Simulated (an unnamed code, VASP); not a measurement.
## One calculation of ZnCu2SnSe4, two programs

Contents of INCAR:

```
SYSTEM = ZnCu2SnSe4
PREC = Accurate ; ENCUT = 520
EDIFF = 1E-7 ; ISMEAR = 0
SIGMA = 0.05 ; LREAL = .FALSE.
LASPH = .TRUE. ; NELM = 80
ALGO = Normal ; ISIF = 2
LWAVE = .FALSE. ; LCHARG = .FALSE.
GGA = PE ; NBANDS = 46
```

File KPOINTS:

```
regular mesh
0
G
  6 6 6
  0 0 0
```

File POSCAR:

```
ZnCu2SnSe4
1.0
    5.8844649721      0.0000000000      0.0000000000
    0.0000000000      5.8844649721      0.0000000000
   -2.9422324861     -2.9422324861      5.8524052861
Zn Cu Sn Se
1 2 1 4
Direct
    0.2500000000      0.7500000000      0.5000000000
    0.7500000000      0.2500000000      0.5000000000
    0.0000000000      0.0000000000      0.0000000000
    0.5000000000      0.5000000000      0.0000000000
    0.6365340000      0.6297540000      0.7400410000
    0.1035070000      0.1102870000      0.7400410000
    0.3702460000      0.8964930000      0.2599590000
    0.8897130000      0.3634660000      0.2599590000
```

Input for the unnamed code:

```yaml
crystal:
  lattice:
    - [5.8844649721, 0.0, 0.0]
    - [0.0, 5.8844649721, 0.0]
    - [-2.9422324861, -2.9422324861, 5.8524052861]
  atoms:
    - { symbol: Zn, position: [0.25, 0.75, 0.5] }
    - { symbol: Cu, position: [0.75, 0.25, 0.5] }
    - { symbol: Cu, position: [0.0, 0.0, 0.0] }
    - { symbol: Sn, position: [0.5, 0.5, 0.0] }
    - { symbol: Se, position: [0.636534, 0.629754, 0.740041] }
    - { symbol: Se, position: [0.103507, 0.110287, 0.740041] }
    - { symbol: Se, position: [0.370246, 0.896493, 0.259959] }
    - { symbol: Se, position: [0.889713, 0.363466, 0.259959] }
basis:
  ecutwfc: 420
  fft_grid_basis: typed
kpoints:
  mp_grid: { grid: [6, 6, 6] }
hamiltonian:
  xc: pbe
  pseudopotentials: { kind: paw }
scf:
  occupations: { method: gaussian, width: 0.05 }
output:
  forces: true
  stress: true
  eigenvalues: true
  bader: true
  write_density: true
  volumetric_format: npy
  elf: true
```

Alike in both runs: task single point; functional PBE; k mesh 6 × 6 × 6; occupations gaussian, width 0.05 eV; no spin polarisation.

|  | VASP | unnamed code |
| --- | --- | --- |
| version | VASP 6.6.1 | unnamed code |
| potentials or method | VASP PAW PBE potentials, release 64 (Zn, Cu, Sn_d, Se) | scalar-relativistic, plane waves, PAW |
| plane-wave cutoff (eV) | 520 | 420 |
| valence electrons in the cell | 72 | 128 |

```tsv
	VASP	unnamed code	unnamed code less VASP
gap on the k mesh at the Fermi level (eV)	0.05	0.05	+0.001
pressure (GPa)	-2.7	-2.8	-0.11
traceless stress, the component that is largest in VASP (GPa)	0.10	0.10	-0.001
rms of the force components (eV/Å)	0.027	0.027	-0.0004
```

Atom by atom the forces differ by 0.006 eV/Å (rms over components). With one functional, cell and mesh, what is left measures potentials, basis and numerics. VASP's potentials hold 72 valence electrons a cell and the unnamed code's 128, so a difference there can come from the potentials and not from the codes.

How long it took:

- unnamed code: 89 s of wall time on 2 threads of an Intel Xeon at 2.7 GHz, started by `dft run input.yaml --threads 2 --pin off --max-ram 4096MiB --backend cpu --events-out ev --progress --plain --runs-dir out`.

Each run was timed once on a host shared with other jobs, which can slow it. A run may also have computed things that aren't shown. The unnamed code was a development build. These times show the scale of the cost.
